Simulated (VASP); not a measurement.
# K (P6_3/mmc) in VASP: further runs

Runs on K. Level: PBEsol. Tasks: single point.

Everything below comes from runs of VASP 6.6.1. Logs are shortened: lines on timing, memory, paths and dates and some standing lists are left out, and cuts for length are marked.

### 1 The cell of the first run

Symmetry: P6_3/mmc, No. 194, hexagonal system. Conventional cell: a = 3.697 Å, b = 3.697 Å, c = 6.001 Å, α = 90.00°, β = 90.00°, γ = 120.00°. K (site symmetry -6m2) has 12 K at 3.68 to 3.70 Å within 4.8 Å.

This isn't the form of K at room conditions, which is bcc.

### 2 Single point, PBEsol

Contents of INCAR:

```
PREC = Accurate
ENCUT = 500
EDIFF = 1E-6
ISMEAR = -1
SIGMA = 0.08
LREAL = F
LASPH = T
NELM = 120
ALGO = Normal
ISIF = 2
LWAVE = F
LCHARG = F
GGA = PS
NBANDS = 16
GGA_COMPAT = F
```

Contents of KPOINTS:

```
Automatic mesh
0
Gamma
  12 12 7
```

Contents of POSCAR:

```
K
1.0
    3.6965504357      0.0000000000      0.0000000000
   -1.8482752179      3.2013065837      0.0000000000
    0.0000000000      0.0000000000      6.0008249831
K
2
Direct
    0.3333333333      0.6666666667      0.2500000000
    0.6666666667      0.3333333333      0.7500000000
```

Potentials or basis: VASP PAW PBE potentials, release 64 (K_sv).

Launch:

```console
cat potpaw_PBE.64/K_sv/POTCAR > POTCAR
mpirun -np 1 vasp_std > vasp.out
```

OUTCAR:

```text
PREC = Accurate
   ENCUT = 500
   EDIFF = 1E-6
   ISMEAR = -1
   LREAL = F
   LASPH = T
   NELM = 120
   ISIF = 2
   GGA = PS

 ion  position               nearest neighbor table
   1  0.333  0.667  0.250-   2 3.68   2 3.68   2 3.68   2 3.68   2 3.68   2 3.68
   2  0.667  0.333  0.750-   1 3.68   1 3.68   1 3.68   1 3.68   1 3.68   1 3.68

  LATTYP: Found a hexagonal cell.
 ALAT       =     3.6965504357
 C/A-ratio  =     1.6233580706

  Lattice vectors:

 A1 = (   3.6965504357,   0.0000000000,   0.0000000000)
 A2 = (  -1.8482752179,   3.2013065837,   0.0000000000)
 A3 = (   0.0000000000,   0.0000000000,   6.0008249831)

Analysis of symmetry for initial positions (statically):
=====================================================================
 Subroutine PRICEL returns:
 Original cell was already a primitive cell.

 Routine SETGRP: Setting up the symmetry group for a
 hexagonal supercell.

 Subroutine GETGRP returns: Found 24 space group operations
 (whereof 12 operations were pure point group operations)
 out of a pool of 24 trial point group operations.

The static configuration has the point symmetry D_3d.
 The point group associated with its full space group is D_6h.

Analysis of symmetry for dynamics (positions and initial velocities):
=====================================================================
 Subroutine PRICEL returns:
 Original cell was already a primitive cell.

 Routine SETGRP: Setting up the symmetry group for a
 hexagonal supercell.

 Subroutine GETGRP returns: Found 24 space group operations
 (whereof 12 operations were pure point group operations)
 out of a pool of 24 trial point group operations.

The dynamic configuration has the point symmetry D_3d.
 The point group associated with its full space group is D_6h.

 Subroutine INISYM returns: Found 24 space group operations
 (whereof 12 operations are pure point group operations),
 and found     1 'primitive' translations

----------------------------------------------------------------------------------------

                                     Primitive cell

  volume of cell :      71.0125

  direct lattice vectors                    reciprocal lattice vectors
     3.696550436  0.000000000  0.000000000     0.270522482  0.156186228  0.000000000
    -1.848275218  3.201306584  0.000000000     0.000000000  0.312372456  0.000000000
     0.000000000  0.000000000  6.000824983     0.000000000  0.000000000  0.166643754

[... 82 lines left out ...]
   NELM   =    120;   NELMIN=  2; NELMDL= -5     # of ELM steps
   EDIFF  = 0.1E-05   stopping-criterion for ELM
   LREAL  =      F    real-space projection
   EDIFFG = 0.1E-04   stopping-criterion for IOM
   NSW    =      0    number of steps for IOM
   IBRION =     -1    ionic relax: 0-MD 1-quasi-New 2-CG
   NFREE  =      0    steps in history (QN), initial steepest desc. (CG)
   ISIF   =      2    stress and relaxation
   ISYM   =      2    0-nonsym 1-usesym 2-fastsym
   POTIM  = 0.5000    time-step for ionic-motion
   TEBEG  =    0.0;   TEEND  =   0.0 temperature during run
   PSTRESS=    0.0 pullay stress
   NELECT =      18.0000    total number of electrons
   NUPDOWN=      -1.0000    fix difference up-down
   EMIN   =  10.00;   EMAX   =-10.00  energy-range for DOS
   EFERMI =   0.00;   METHOD = LEGACY
   ISMEAR =    -1;   SIGMA  =   0.08  broadening in eV -4-tet -1-fermi 0-gaus
   EFERMI_NEDOS =   21; number of points for ismear=-14 and -15
   IALGO  =     38    algorithm
   IMIX   =      4    mixing-type and parameters
     AMIX     =   0.40;   BMIX     =  1.00
     AMIX_MAG =   1.60;   BMIX_MAG =  1.00
  volume/ion in A,a.u.               =      35.51       239.61
  Fermi-wavevector in a.u.,A,eV,Ry     =   1.036066  1.957881 14.604936  1.073433
  Thomas-Fermi vector in A             =   2.170439
   LORBIT       =      0    0 simple, 1 ext, 2 COOP (PROOUT), +10 PAW based schemes
   GGA     = PS    functional components
   LHFCALC =     F    Hartree Fock is set to
   AEXX    =    0.0000 exact exchange contribution
   IVDW    =     0    specifies the selected vdW correction
   LEPSILON=     F    determine dielectric tensor
   LRPA    =     F    only Hartree local field effects (RPA)
 non-spin polarized calculation
  energy-cutoff  :      500.00
  volume of cell :       71.01
 maximum number of plane-waves:      1828
 NGX is ok and might be reduce to    28

 number of electron      17.9999997 magnetization

 Free energy of the ion-electron system (eV)
  ---------------------------------------------------
  ext. energy  EPLUGINS =         0.00000000
  ---------------------------------------------------
  free energy    TOTEN  =        -1.09760255 eV

  energy without entropy =       -1.06233555  energy(sigma->0) =       -1.07996905

 E-fermi :   2.2138     XC(G=0):  -7.8993

 val. band max:        2.2088346830   @ k =   0.4167   0.0833   0.2857
 cond. band min:       2.2167410411   @ k =   0.2500   0.1667   0.4286
 fundamental gap:      0.0079063581
 Fermi energy:         2.2137890055

 k-point     1 :       0.0000    0.0000    0.0000
  band No.  band energies     occupation
      1     -29.8381      2.00000
      2     -29.7443      2.00000
      3     -13.7777      2.00000
      4     -13.1699      2.00000
      5     -13.1699      2.00000
      6     -13.0866      2.00000
[... 433 lines left out ...]
      3     -13.6275      2.00000
      4     -13.5179      2.00000
      5     -13.4602      2.00000
      6     -13.2764      2.00000
[... 8 lines left out ...]
     15       6.7507      0.00000
     16       8.3962      0.00000

 [... further k-points ...]

------------------------ aborting loop because EDIFF is reached ----------------------------------------

  FORCE on cell =-STRESS in cart. coord.  units (eV):
  Direction    XX          YY          ZZ          XY          YZ          ZX
  --------------------------------------------------------------------------------------
  -------------------------------------------------------------------------------------
  Total        4.0244563      4.0244563      4.0392634     -0.0000000      0.0000000      0.0000000
  in kB       90.7993909     90.7993909     91.1334674     -0.0000000      0.0000000      0.0000000
  external PRESSURE =      90.9107497 kB  Pullay stress =       0.0000000 kB

 VOLUME and BASIS-vectors are now :
 -----------------------------------------------------------------------------
  energy-cutoff  :      500.00
  volume of cell :       71.01
      direct lattice vectors                 reciprocal lattice vectors
     3.696550436  0.000000000  0.000000000     0.270522482  0.156186228  0.000000000
    -1.848275218  3.201306584  0.000000000     0.000000000  0.312372456  0.000000000
     0.000000000  0.000000000  6.000824983     0.000000000  0.000000000  0.166643754

 POSITION                                       TOTAL-FORCE (eV/Angst)
 -----------------------------------------------------------------------------------
     -0.00000      2.13420      1.50021        -0.000000     -0.000000      0.000000
      1.84828      1.06710      4.50062         0.000000      0.000000      0.000000
 -----------------------------------------------------------------------------------
    total drift:                               -0.000000      0.000000     -0.000000

  FREE ENERGIE OF THE ION-ELECTRON SYSTEM (eV)
  ---------------------------------------------------
  free  energy   TOTEN  =        -1.0976025537 eV

  energy  without entropy=       -1.0623355484  energy(sigma->0) =       -1.07996905
```

OSZICAR:

```text
N       E                     dE             d eps       ncg     rms          rms(c)
DAV:   1     0.119854609307E+03    0.11985E+03   -0.83290E+03  2432   0.969E+02
DAV:   2     0.657906155998E+01   -0.11328E+03   -0.10953E+03  3096   0.294E+02
DAV:   3    -0.950844907587E+00   -0.75299E+01   -0.75028E+01  4592   0.529E+01
DAV:   4    -0.111628646508E+01   -0.16544E+00   -0.16534E+00  3016   0.671E+00
DAV:   5    -0.111922000101E+01   -0.29335E-02   -0.29334E-02  4048   0.682E-01    0.712E+00
DAV:   6    -0.109823333973E+01    0.20987E-01   -0.32720E-02  2832   0.158E+00    0.476E+00
DAV:   7    -0.110003665671E+01   -0.18033E-02   -0.65246E-02  3928   0.184E+00    0.424E-01
DAV:   8    -0.109756369862E+01    0.24730E-02   -0.12638E-02  3152   0.989E-01    0.130E-01
DAV:   9    -0.109759800878E+01   -0.34310E-04   -0.87363E-04  4064   0.173E-01    0.683E-02
DAV:  10    -0.109760311242E+01   -0.51036E-05   -0.94540E-06  3176   0.223E-02    0.655E-03
DAV:  11    -0.109760255375E+01    0.55867E-06   -0.10140E-06  2560   0.809E-03
   1 F= -.10976026E+01 E0= -.10799691E+01  d E =-.352670E-01
```

Run time: 54 s. Hardware: 1 thread of Intel Xeon 8481C, shared host; peak memory 0.22 GiB.

Results:

```yaml
Free_energy: -1.0976 eV
Pressure: 9.1 GPa
Band_gap_on_the_k_mesh: zero (bands 9 and 10 overlap by 2.69 eV)
```

Caveat: the cell stands under pressure; the PAW data sets were made with another functional, which shifts forces and pressure a little.

### 3 Single point, PBEsol

Contents of INCAR:

```
PREC = Accurate ; ENCUT = 500
EDIFF = 1E-6 ; ISMEAR = -1
SIGMA = 0.08 ; LREAL = False
LASPH = True ; NELM = 120
ALGO = Normal ; ISIF = 2
LWAVE = False ; LCHARG = False
GGA = PS ; NBANDS = 16
GGA_COMPAT = False
```

KPOINTS is that of step 2.

Changes to POSCAR since step 2:

```diff
@@ -4,3 +4,3 @@
    -1.8482752179      3.2013065837      0.0000000000
-    0.0000000000      0.0000000000      6.0008249831
+    0.0000000000      0.0000000000      6.0008249832
 K
```

Potentials or basis: VASP PAW PBE potentials, release 64 (K_sv).

Launch:

```console
cat potpaw_PBE.64/K_sv/POTCAR > POTCAR
mpirun -np 1 vasp_std > vasp.out
```

It took 38 s on 1 thread of Intel Xeon 8481C, shared host; peak memory 0.22 GiB.

Results (log left out):

- Free energy: -1.0976 eV
- Pressure: 9.1 GPa
- Band gap on the k mesh: zero (bands 9 and 10 overlap by 2.69 eV)

Levels at points of the mesh, in eV from the Fermi level:
| k point | band 6 | band 7 | band 8 | band 9 | band 10 | band 11 | band 12 | band 13 |
| --- | --- | --- | --- | --- | --- | --- | --- | --- |
| (0.00, 0.00, 0.00) | -15.30 | -15.30 | -15.30 | -3.30 | 0.01 | 1.36 | 4.38 | 4.38 |
| (0.50, 0.00, 0.00) | -15.53 | -15.45 | -15.38 | 0.11 | 0.42 | 1.01 | 1.60 | 3.10 |

Caveat: the cell stands under pressure; the PAW data sets were made with another functional, which shifts forces and pressure a little.
